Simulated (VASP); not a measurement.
# HfTeSe5 (I4mm) in VASP: single point with PBE

Aim: the single point of HfTeSe5 with PBE.

All numbers are computed with VASP 6.6.1; they aren't measurements. Logs are shortened: lines on timing, memory, paths and dates and some standing lists are left out, and cuts for length are marked.

### 1 The cell of the first run

The structure is tetragonal, space group I4mm (No. 107). Conventional cell: a = 6.816 Å, b = 6.816 Å, c = 13.787 Å, α = 90.00°, β = 90.00°, γ = 90.00°. Within 3.2 Å of Hf (site symmetry 4mm) lie 5 Se at 2.41 to 2.63 Å. Within 3.6 Å of Te (site symmetry 4mm) lie 5 Se at 2.72 to 3.09 Å. Within 3.5 Å of Se (site symmetry m) lie 1 Hf at 2.63 Å and 1 Te at 2.72 Å and 3 Se at 3.11 to 3.43 Å. Within 3.2 Å of Se (site symmetry 4mm) lie 1 Hf at 2.41 Å and 1 Te at 3.09 Å.

The cell was generated, and may not be a known phase.

### 2 Single point, PBE

File INCAR:

```
SYSTEM = HfTeSe5
PREC = Accurate ; ENCUT = 500
EDIFF = 1E-6 ; ISMEAR = 0
SIGMA = 0.15 ; LREAL = .False.
LASPH = .True. ; NELM = 120
ALGO = Normal ; ISIF = 2
LWAVE = .False. ; LCHARG = .False.
GGA = PE ; NBANDS = 32
GGA_COMPAT = .False.
```

File KPOINTS:

```
Automatic mesh
0
Gamma
  3 3 3
  0 0 0
```

File POSCAR:

```
HfTeSe5
1.0
   -3.4081855122      3.4081855122      6.8934287238
    3.4081855122     -3.4081855122      6.8934287238
    3.4081855122      3.4081855122     -6.8934287238
Hf Te Se
1 1 5
Direct
    0.3700240356      0.3700240356      0.0000000000
    0.7693373384      0.7693373384      0.0000000000
    0.6563709816      0.6563709816      0.5432507629
    0.1131202186      0.1131202186      0.4567492371
    0.6563709816      0.1131202186      0.0000000000
    0.1131202186      0.6563709816      0.0000000000
    0.5451490956      0.5451490956      0.0000000000
```

Potentials or basis: VASP PAW PBE potentials, release 64 (Hf_pv, Te, Se).

Started as:

```sh
> cat potpaw_PBE.64/Hf_pv/POTCAR potpaw_PBE.64/Te/POTCAR potpaw_PBE.64/Se/POTCAR > POTCAR
> mpirun -np 1 vasp_std > vasp.out
```

OUTCAR:

```text
SYSTEM = HfTeSe5
   PREC = Accurate
   ENCUT = 500
   EDIFF = 1E-6
   ISMEAR = 0
   LREAL = .False.
   LASPH = .True.
   NELM = 120
   ISIF = 2
   GGA = PE

 ion  position               nearest neighbor table
   1  0.370  0.370  0.000-   7 2.41   4 2.63   3 2.63   5 2.63   6 2.63
   2  0.769  0.769  0.000-   4 2.72   5 2.72   6 2.72   3 2.72   7 3.09
   3  0.656  0.656  0.543-   1 2.63   2 2.72
   4  0.113  0.113  0.457-   1 2.63   2 2.72
   5  0.656  0.113  0.000-   1 2.63   2 2.72
   6  0.113  0.656  0.000-   1 2.63   2 2.72
   7  0.545  0.545  0.000-   1 2.41   2 3.09

  LATTYP: Found a body centered tetragonal cell.
 ALAT       =     6.8163710244
 C/A-ratio  =     2.0226095966

  Lattice vectors:

 A1 = (  -3.4081855122,   3.4081855122,   6.8934287238)
 A2 = (   3.4081855122,  -3.4081855122,   6.8934287238)
 A3 = (   3.4081855122,   3.4081855122,  -6.8934287238)

Analysis of symmetry for initial positions (statically):
=====================================================================
 Subroutine PRICEL returns:
 Original cell was already a primitive cell.

 Routine SETGRP: Setting up the symmetry group for a
 body centered tetragonal supercell.

 Subroutine GETGRP returns: Found  8 space group operations
 (whereof  8 operations were pure point group operations)
 out of a pool of 16 trial point group operations.

The static configuration has the point symmetry C_4v.

Analysis of symmetry for dynamics (positions and initial velocities):
=====================================================================
 Subroutine PRICEL returns:
 Original cell was already a primitive cell.

 Routine SETGRP: Setting up the symmetry group for a
 body centered tetragonal supercell.

 Subroutine GETGRP returns: Found  8 space group operations
 (whereof  8 operations were pure point group operations)
 out of a pool of 16 trial point group operations.

The dynamic configuration has the point symmetry C_4v.

 Subroutine INISYM returns: Found  8 space group operations
 (whereof  8 operations are pure point group operations),
 and found     1 'primitive' translations

----------------------------------------------------------------------------------------

                                     Primitive cell

  volume of cell :     320.2888

  direct lattice vectors                    reciprocal lattice vectors
    -3.408185512  3.408185512  6.893428724     0.000000000  0.146705629  0.072532845
     3.408185512 -3.408185512  6.893428724     0.146705629  0.000000000  0.072532845
     3.408185512  3.408185512 -6.893428724     0.146705629  0.146705629  0.000000000

  length of vectors
     8.411350459  8.411350459  8.411350459     0.163656822  0.163656822  0.207473090

  position of ions in fractional coordinates (direct lattice)
     0.370024036  0.370024036  0.000000000
     0.769337338  0.769337338  0.000000000
     0.656370982  0.656370982  0.543250763
     0.113120219  0.113120219  0.456749237
     0.656370982  0.113120219  0.000000000
     0.113120219  0.656370982  0.000000000
     0.545149096  0.545149096  0.000000000

  ion indices of the primitive-cell ions
   primitive index   ion index
                 1           1
                 2           2
                 3           3
                 4           4
                 5           5
                 6           6
                 7           7

----------------------------------------------------------------------------------------

 KPOINTS: Automatic mesh

Automatic generation of k-mesh.
 Grid dimensions read from file:
 generate k-points for:    3    3    3

 Generating k-lattice:

  Cartesian coordinates                     Fractional coordinates (reciprocal lattice)
     0.000000000  0.048901876  0.024177615     0.333333333  0.000000000 -0.000000000
     0.048901876  0.000000000  0.024177615     0.000000000  0.333333333 -0.000000000
     0.048901876  0.048901876  0.000000000     0.000000000  0.000000000  0.333333333

  Length of vectors
     0.054552274  0.054552274  0.069157697

  Shift w.r.t. Gamma in fractional coordinates (k-lattice)
     0.000000000  0.000000000  0.000000000

 Subroutine IBZKPT returns following result:
 ===========================================

 Found      6 irreducible k-points:

 Following reciprocal coordinates:
            Coordinates               Weight
  0.000000  0.000000  0.000000      1.000000
  0.333333  0.000000 -0.000000      8.000000
  0.333333  0.333333 -0.000000      8.000000
 -0.333333  0.333333  0.000000      4.000000
 -0.333333  0.333333  0.333333      4.000000
 -0.333333 -0.333333  0.333333      2.000000
   k-points           NKPTS =      6   k-points in BZ     NKDIM =      6   number of bands    NBANDS=     32
   number of dos      NEDOS =    301   number of ions     NIONS =      7
   total plane-waves  NPLWV = 262144
   dimension x,y,z NGX =    64 NGY =   64 NGZ =   64
   dimension x,y,z NGXF=   128 NGYF=  128 NGZF=  128
   ions per type =               1   1   5
   NGX,Y,Z   is equivalent  to a cutoff of  12.65, 12.65, 12.65 a.u.
   NGXF,Y,Z  is equivalent  to a cutoff of  25.30, 25.30, 25.30 a.u.
 SYSTEM =  HfTeSe5
   PREC   = accura    normal or accurate (medium, high low for compatibility)
   ISTART =      0    job   : 0-new  1-cont  2-samecut
   ICHARG =      2    charge: 1-file 2-atom 10-const
   ISPIN  =      1    spin polarized calculation?
   LNONCOLLINEAR =      F non collinear calculations
   LSORBIT =      F    spin-orbit coupling
   LASPH  =      T    aspherical Exc in radial PAW
   ENCUT  =  500.0 eV  36.75 Ry    6.06 a.u.  15.34 15.34 15.34*2*pi/ulx,y,z
   NELM   =    120;   NELMIN=  2; NELMDL= -5     # of ELM steps
   EDIFF  = 0.1E-05   stopping-criterion for ELM
   LREAL  =      F    real-space projection
   EDIFFG = 0.1E-04   stopping-criterion for IOM
   NSW    =      0    number of steps for IOM
   IBRION =     -1    ionic relax: 0-MD 1-quasi-New 2-CG
   NFREE  =      0    steps in history (QN), initial steepest desc. (CG)
   ISIF   =      2    stress and relaxation
   ISYM   =      2    0-nonsym 1-usesym 2-fastsym
   POTIM  = 0.5000    time-step for ionic-motion
   TEBEG  =    0.0;   TEEND  =   0.0 temperature during run
   PSTRESS=    0.0 pullay stress
   NELECT =      46.0000    total number of electrons
   NUPDOWN=      -1.0000    fix difference up-down
   EMIN   =  10.00;   EMAX   =-10.00  energy-range for DOS
   EFERMI =   0.00;   METHOD = LEGACY
   ISMEAR =     0;   SIGMA  =   0.15  broadening in eV -4-tet -1-fermi 0-gaus
   EFERMI_NEDOS =   21; number of points for ismear=-14 and -15
   IALGO  =     38    algorithm
   IMIX   =      4    mixing-type and parameters
     AMIX     =   0.40;   BMIX     =  1.00
     AMIX_MAG =   1.60;   BMIX_MAG =  1.00
  volume/ion in A,a.u.               =      45.76       308.77
  Fermi-wavevector in a.u.,A,eV,Ry     =   0.857328  1.620114 10.000429  0.735011
  Thomas-Fermi vector in A             =   1.974364
   LORBIT       =      0    0 simple, 1 ext, 2 COOP (PROOUT), +10 PAW based schemes
   GGA     = PE    functional components
   LHFCALC =     F    Hartree Fock is set to
   AEXX    =    0.0000 exact exchange contribution
   IVDW    =     0    specifies the selected vdW correction
   LEPSILON=     F    determine dielectric tensor
   LRPA    =     F    only Hartree local field effects (RPA)
 non-spin polarized calculation
 Gauss-broadening in eV      SIGMA  =   0.15
  energy-cutoff  :      500.00
  volume of cell :      320.29
 maximum number of plane-waves:      8185
 NGX is ok and might be reduce to    64

 number of electron      46.0000001 magnetization

 Free energy of the ion-electron system (eV)
  ---------------------------------------------------
  ext. energy  EPLUGINS =         0.00000000
  ---------------------------------------------------
  free energy    TOTEN  =       -30.56143460 eV

  energy without entropy =      -30.51162611  energy(sigma->0) =      -30.53653036

 E-fermi :   0.0703     XC(G=0):  -6.4770

 val. band max:        0.0597139268   @ k =   0.0000   0.0000   0.0000
 cond. band min:       0.0789049403   @ k =  -0.3333  -0.3333   0.3333
 fundamental gap:      0.0191910135
 Fermi energy:         0.0702921428

 k-point     1 :       0.0000    0.0000    0.0000
  band No.  band energies     occupation
      1     -31.1858      2.00000
      2     -31.0106      2.00000
      3     -31.0106      2.00000
      4     -14.2865      2.00000
      5     -12.3796      2.00000
      6     -12.3796      2.00000
[... 24 lines left out ...]
     31       3.0745      0.00000
     32       4.3703      0.00000

 k-point     2 :       0.3333    0.0000   -0.0000
  band No.  band energies     occupation
      1     -31.1858      2.00000
      2     -31.0106      2.00000
      3     -31.0106      2.00000
      4     -14.1735      2.00000
      5     -12.7431      2.00000
      6     -12.4008      2.00000
[... 24 lines left out ...]
     31       3.0739      0.00000
     32       4.9037      0.00000

 k-point     3 :       0.3333    0.3333   -0.0000
  band No.  band energies     occupation
      1     -31.1858      2.00000
      2     -31.0106      2.00000
      3     -31.0106      2.00000
      4     -14.1308      2.00000
      5     -12.6812      2.00000
      6     -12.4194      2.00000
[... 24 lines left out ...]
     31       3.3743      0.00000
     32       4.8970      0.00000

 k-point     4 :      -0.3333    0.3333    0.0000
  band No.  band energies     occupation
      1     -31.1858      2.00000
      2     -31.0106      2.00000
      3     -31.0106      2.00000
      4     -14.1381      2.00000
      5     -12.6676      2.00000
      6     -12.4186      2.00000
[... 24 lines left out ...]
     31       3.3745      0.00000
     32       5.1266      0.00000

 k-point     5 :      -0.3333    0.3333    0.3333
  band No.  band energies     occupation
      1     -31.1858      2.00000
      2     -31.0106      2.00000
      3     -31.0106      2.00000
      4     -14.1597      2.00000
      5     -12.7677      2.00000
      6     -12.4012      2.00000
[... 24 lines left out ...]
     31       3.0397      0.00000
     32       5.0901      0.00000

 k-point     6 :      -0.3333   -0.3333    0.3333
  band No.  band energies     occupation
      1     -31.1858      2.00000
      2     -31.0106      2.00000
      3     -31.0106      2.00000
      4     -14.2652      2.00000
      5     -12.3804      2.00000
      6     -12.3804      2.00000
[... 24 lines left out ...]
     31       2.8232      0.00000
     32       4.8335      0.00000

------------------------ aborting loop because EDIFF is reached ----------------------------------------

  FORCE on cell =-STRESS in cart. coord.  units (eV):
  Direction    XX          YY          ZZ          XY          YZ          ZX
  --------------------------------------------------------------------------------------
  -------------------------------------------------------------------------------------
  Total        0.4543749      0.4543749      1.2236524      0.0000000     -0.0000000      0.0000000
  in kB        2.2729148      2.2729148      6.1210641      0.0000000     -0.0000000      0.0000000
  external PRESSURE =       3.5556312 kB  Pullay stress =       0.0000000 kB

 VOLUME and BASIS-vectors are now :
 -----------------------------------------------------------------------------
  energy-cutoff  :      500.00
  volume of cell :      320.29
      direct lattice vectors                 reciprocal lattice vectors
    -3.408185512  3.408185512  6.893428724     0.000000000  0.146705629  0.072532845
     3.408185512 -3.408185512  6.893428724     0.146705629  0.000000000  0.072532845
     3.408185512  3.408185512 -6.893428724     0.146705629  0.146705629  0.000000000

 POSITION                                       TOTAL-FORCE (eV/Angst)
 -----------------------------------------------------------------------------------
      0.00000      0.00000      5.10147         0.000000     -0.000000      0.093289
      0.00000      0.00000     10.60674         0.000000     -0.000000     -0.037233
      1.85150      1.85150      5.30443        -0.045095     -0.045095      0.003316
      1.55669      1.55669     -1.58900         0.045095      0.045095      0.003316
     -1.85150      1.85150      5.30443         0.045095     -0.045095      0.003316
      1.85150     -1.85150      5.30443        -0.045095      0.045095      0.003316
      0.00000      0.00000      7.51589         0.000000     -0.000000     -0.069321
 -----------------------------------------------------------------------------------
    total drift:                                0.000000      0.000000     -0.000156

  FREE ENERGIE OF THE ION-ELECTRON SYSTEM (eV)
  ---------------------------------------------------
  free  energy   TOTEN  =       -30.5614346019 eV

  energy  without entropy=      -30.5116261092  energy(sigma->0) =      -30.53653036
```

Wall time 3.1 min (1 thread of Intel Xeon 8481C, shared host); peak memory 0.58 GiB.

Results:

```
Free energy            : -30.5614 eV
Pressure               : 0.4 GPa
Largest force          : 0.093 eV/Å
Band gap on the k mesh : zero (bands 23 and 24 overlap by 0.43 eV)
```

Forces on the atoms (eV/Å):
```
Hf   0.000  0.000  0.093
Te   0.000  0.000 -0.037
Se  -0.045 -0.045  0.003
Se   0.045  0.045  0.003
Se   0.045 -0.045  0.003
Se  -0.045  0.045  0.003
Se   0.000  0.000 -0.069
```

Caveat: spin-orbit coupling is left out, which moves the levels of the heavy elements.
